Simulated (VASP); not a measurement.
# ZrS2 in VASP: further runs, part 2 of 2

VASP 6.6.1. Earlier steps stand in the parts before.

## Step 6: Single point, PBE+D3(BJ)

The input, INCAR:

```
ALGO     = Normal         # electronic algorithm
DIPOL    = 0.5 0.5 0.500
EDIFF    = 1E-6           # SCF threshold, eV
ENCUT    = 400            # plane-wave cutoff, eV
GGA      = PE             # functional
GGA_COMPAT= False        
IDIPOL   = 3            
ISIF     = 2              # what is computed and relaxed
ISMEAR   = 0              # smearing method
IVDW     = 12             # dispersion correction
LASPH    = True           # aspherical terms in the spheres
LCHARG   = False          # write CHGCAR
LDIPOL   = True         
LREAL    = False          # projectors in reciprocal space
LWAVE    = False          # write WAVECAR
NBANDS   = 19             # bands
NELM     = 120            # most SCF steps
NELMDL   = -8           
PREC     = Accurate       # precision mode
SIGMA    = 0.02           # smearing width, eV
```

The input, KPOINTS:

```
k-points
0
Gamma
  9 9 1
```

The input, POSCAR:

```
ZrS2
1.0
    3.4300000000      0.0000000000      0.0000000000
   -1.7150000000      2.9704671350      0.0000000000
    0.0000000000      0.0000000000     31.8416303012
S Zr
2 1
Direct
    0.6666666667      0.3333333333      0.4530017783
    0.3333333333      0.6666666667      0.5469982217
    0.0000000000      0.0000000000      0.5000000000
```

Potentials or basis: VASP PAW PBE potentials, release 64 (S, Zr_sv).

On the command line:

```console
$ cat potpaw_PBE.64/S/POTCAR potpaw_PBE.64/Zr_sv/POTCAR > POTCAR
$ mpirun -np 1 vasp_std > vasp.out
```

OUTCAR:

```text
EDIFF = 1E-6
   ENCUT = 400
   GGA = PE
   ISIF = 2
   ISMEAR = 0
   IVDW = 12
   LASPH = True
   LREAL = False
   NELM = 120
   NELMDL = -8
   PREC = Accurate
 IVDW          = 12

 ion  position               nearest neighbor table
   1  0.667  0.333  0.453-   3 2.48   3 2.48   3 2.48
   2  0.333  0.667  0.547-   3 2.48   3 2.48   3 2.48
   3  0.000  0.000  0.500-   1 2.48   2 2.48   1 2.48   2 2.48   1 2.48   2 2.48

  LATTYP: Found a hexagonal cell.
 ALAT       =     3.4300000000
 C/A-ratio  =     9.2832741403

[... 450 lines left out ...]

  FORCE on cell =-STRESS in cart. coord.  units (eV):
  Direction    XX          YY          ZZ          XY          YZ          ZX
  --------------------------------------------------------------------------------------
  -------------------------------------------------------------------------------------
  Total       5.88251     5.88251     2.53162    -0.00000     0.00000     0.00000
  in kB      29.05086    29.05086    12.50244    -0.00000     0.00000     0.00000
  external pressure =       23.53 kB  Pullay stress =        0.00 kB

 VOLUME and BASIS-vectors are now :
 -----------------------------------------------------------------------------
  energy-cutoff  :      400.00
  volume of cell :      324.42
      direct lattice vectors                 reciprocal lattice vectors
     3.430000000  0.000000000  0.000000000     0.291545190  0.168323694  0.000000000
    -1.715000000  2.970467135  0.000000000     0.000000000  0.336647387  0.000000000
     0.000000000  0.000000000 31.841630301     0.000000000  0.000000000  0.031405427

 POSITION                                       TOTAL-FORCE (eV/Angst)
 -----------------------------------------------------------------------------------
      1.71500      0.99016     14.42432         0.000000     -0.000000     -0.863528
     -0.00000      1.98031     17.41732        -0.000000      0.000000      0.863528
      0.00000      0.00000     15.92082         0.000000      0.000000      0.000000
 -----------------------------------------------------------------------------------
    total drift:                                0.000000     -0.000000      0.000000

  FREE ENERGIE OF THE ION-ELECTRON SYSTEM (eV)
  ---------------------------------------------------
  free  energy   TOTEN  =       -21.8374525760 eV

  energy  without entropy=      -21.8374525760  energy(sigma->0) =      -21.83745258

 vacuum level on the upper side and lower side of the slab         2.217         2.217
```

stdout:

```text
POSCAR found type information on POSCAR S Zr
 POSCAR found :  2 types and       3 ions
 scaLAPACK will be used
 LDA part: xc-table for (Slater+PW92), standard interpolation
 POSCAR, INCAR and KPOINTS ok, starting setup
 FFT: planning ... GRIDC
 FFT: planning ... GRID_SOFT
 FFT: planning ... GRID
 WAVECAR not read
 entering main loop
```

It took 89 s on 1 thread of Intel Xeon 8481C, shared host; peak memory 0.35 GiB.

What came out:

* Free energy: -21.8375 eV
* Largest force: 0.864 eV/Å
* Band gap on the k mesh: 0.47 eV (least direct gap 1.46 eV)
* Dispersion energy per atom: -0.278 eV

Forces in eV/Å, atoms in the order of the input:
```
S    0.000  0.000 -0.864
S    0.000  0.000  0.864
Zr   0.000  0.000  0.000
```

Levels at points of the mesh, in eV from the valence-band top:
```
           k point  band 8  band 9  band 10  band 11  band 12  band 13  band 14  band 15  band 16  band 17
(0.00, 0.00, 0.00)   -2.80   -2.80    -1.56     0.00     0.00     1.59     1.59     2.04     5.27     5.27
```

Caveat: semilocal functionals underestimate gaps, and a narrow one can read as zero.

## Step 7: Single point, PBE+D3(BJ)

This run uses another cell than the first one.

The input, INCAR:

```
PREC     = Accurate       # precision mode
ENCUT    = 400            # plane-wave cutoff, eV
EDIFF    = 1E-6           # SCF threshold, eV
ISMEAR   = 0              # smearing method
SIGMA    = 0.02           # smearing width, eV
LREAL    = F              # projectors in reciprocal space
LASPH    = T              # aspherical terms in the spheres
NELM     = 120            # most SCF steps
ALGO     = Normal         # electronic algorithm
ISIF     = 2              # what is computed and relaxed
LWAVE    = F              # write WAVECAR
LCHARG   = T              # write CHGCAR
LDIPOL   = T            
IDIPOL   = 3            
DIPOL    = 0.5 0.5 0.500
GGA      = PE             # functional
IVDW     = 12             # dispersion correction
LELF     = T              # ELF
LVHAR    = T            
LVACPOTAV= T            
NBANDS   = 19             # bands
GGA_COMPAT= F            
NELMDL   = -8
```

The input, KPOINTS:

```
Automatic mesh
0
Gamma
  14 14 1
```

The input, POSCAR:

```
ZrS2
1.0
    3.5760000000      0.0000000000      0.0000000000
   -1.7880000000      3.0969068439      0.0000000000
    0.0000000000      0.0000000000     31.8416303012
S Zr
2 1
Direct
    0.6666666667      0.3333333333      0.4518083721
    0.3333333333      0.6666666667      0.5481916279
    0.0000000000      0.0000000000      0.5000000000
```

Potentials or basis: VASP PAW PBE potentials, release 64 (S, Zr_sv).

On the command line:

```console
$ cat potpaw_PBE.64/S/POTCAR potpaw_PBE.64/Zr_sv/POTCAR > POTCAR
$ mpirun -np 1 vasp_std > vasp.out
```

OUTCAR:

```text
PREC = Accurate
   ENCUT = 400
   EDIFF = 1E-6
   ISMEAR = 0
   LREAL = F
   LASPH = T
   NELM = 120
   ISIF = 2
   GGA = PE
   IVDW = 12
   NELMDL = -8
 IVDW          = 12

 ion  position               nearest neighbor table
   1  0.667  0.333  0.452-   3 2.57   3 2.57   3 2.57
   2  0.333  0.667  0.548-   3 2.57   3 2.57   3 2.57
   3  0.000  0.000  0.500-   1 2.57   2 2.57   2 2.57   1 2.57   1 2.57   2 2.57

  LATTYP: Found a hexagonal cell.
 ALAT       =     3.5760000000
 C/A-ratio  =     8.9042590328
[... 725 lines left out ...]

 E8    (eV) :    -0.3439

  FORCE on cell =-STRESS in cart. coord.  units (eV):
  Direction    XX          YY          ZZ          XY          YZ          ZX
  --------------------------------------------------------------------------------------
  -------------------------------------------------------------------------------------
  Total       0.56050     0.56050    -1.56014     0.00000     0.00000    -0.00000
  in kB       2.54663     2.54663    -7.08847     0.00000     0.00000    -0.00000
  external pressure =       -0.67 kB  Pullay stress =        0.00 kB

 VOLUME and BASIS-vectors are now :
 -----------------------------------------------------------------------------
  energy-cutoff  :      400.00
  volume of cell :      352.63
      direct lattice vectors                 reciprocal lattice vectors
     3.576000000  0.000000000  0.000000000     0.279642058  0.161451418  0.000000000
    -1.788000000  3.096906844  0.000000000     0.000000000  0.322902835  0.000000000
     0.000000000  0.000000000 31.841630301     0.000000000  0.000000000  0.031405427

 POSITION                                       TOTAL-FORCE (eV/Angst)
 -----------------------------------------------------------------------------------
      1.78800      1.03230     14.38632         0.000000     -0.000000      0.494270
     -0.00000      2.06460     17.45532        -0.000000      0.000000     -0.494270
      0.00000      0.00000     15.92082         0.000000      0.000000      0.000000
 -----------------------------------------------------------------------------------
    total drift:                               -0.000000     -0.000000     -0.000000

  FREE ENERGIE OF THE ION-ELECTRON SYSTEM (eV)
  ---------------------------------------------------
  free  energy   TOTEN  =       -22.1153735274 eV

  energy  without entropy=      -22.1153735274  energy(sigma->0) =      -22.11537353

 vacuum level on the upper side and lower side of the slab         2.097         2.097
```

stdout:

```text
POSCAR found type information on POSCAR S Zr
 POSCAR found :  2 types and       3 ions
 scaLAPACK will be used
 LDA part: xc-table for (Slater+PW92), standard interpolation
 POSCAR, INCAR and KPOINTS ok, starting setup
 FFT: planning ... GRIDC
 FFT: planning ... GRID_SOFT
 FFT: planning ... GRID
 WAVECAR not read
 entering main loop
 -----------------------------------------------------------------------------
|                                                                             |
|           W    W    AA    RRRRR   N    N  II  N    N   GGGG   !!!           |
|           W    W   A  A   R    R  NN   N  II  NN   N  G    G  !!!           |
|           W    W  A    A  R    R  N N  N  II  N N  N  G       !!!           |
|           W WW W  AAAAAA  RRRRR   N  N N  II  N  N N  G  GGG   !            |
|           WW  WW  A    A  R   R   N   NN  II  N   NN  G    G                |
|           W    W  A    A  R    R  N    N  II  N    N   GGGG   !!!           |
|                                                                             |
|     Did not find any points to average over, which means that no vacuum     |
|     field-free region was found. Please increase the size of  your cell     |
|     in the dimension of the dipole correction to obtain accurate            |
|     workfunction values.                                                    |
|                                                                             |
 -----------------------------------------------------------------------------
```

It took 2.5 min on 1 thread of AMD EPYC 7R13 (Zen 3), shared host; peak memory 0.36 GiB.

What came out:

| Property | Result |
| --- | --- |
| Free energy | -22.1154 eV |
| Largest force | 0.494 eV/Å |
| Band gap on the k mesh | 0.71 eV (least direct gap 1.62 eV) |
| Dispersion energy per atom | -0.253 eV |

Forces on the atoms (eV/Å):
```
S    0.000  0.000  0.494
S    0.000  0.000 -0.494
Zr   0.000  0.000  0.000
```

Caveat: semilocal functionals underestimate gaps, and a narrow one can read as zero.

## Step 8: Overview

| cell | k mesh | gap on the mesh (eV) | largest force (eV/Å) |
| --- | --- | --- | --- |
| a = 3.430, b = 3.430, c = 31.842 Å, angles 90.0, 90.0, 120.0°, 3 atoms, atomic positions A | 9 × 9 × 1 | 0.74 | 2.03 |
| a = 3.430, b = 3.430, c = 31.842 Å, angles 90.0, 90.0, 120.0°, 3 atoms, atomic positions B | 9 × 9 × 1 | 0.34 | 0.32 |
| a = 3.795, b = 3.795, c = 31.842 Å, angles 90.0, 90.0, 120.0°, 3 atoms, atomic positions B | 9 × 9 × 1 | 1.13 | 1.35 |
| a = 3.576, b = 3.576, c = 31.842 Å, angles 90.0, 90.0, 120.0°, 3 atoms, atomic positions B | 9 × 9 × 1 | 0.74 | 0.50 |
| a = 3.430, b = 3.430, c = 31.842 Å, angles 90.0, 90.0, 120.0°, 3 atoms, atomic positions C | 9 × 9 × 1 | 0.47 | 0.86 |
| a = 3.576, b = 3.576, c = 31.842 Å, angles 90.0, 90.0, 120.0°, 3 atoms, atomic positions B | 14 × 14 × 1 | 0.71 | 0.49 |

Alike in all rows: task single point; level PBE+D3(BJ); potentials or basis VASP PAW PBE potentials, release 64 (S, Zr_sv); no spin polarisation; cutoff (eV) 400; smearing gaussian 0.02 eV.

Caveats: semilocal functionals underestimate gaps, and a narrow one can read as zero (at least some runs).

Absolute energies hang on the potentials; compare differences alone.
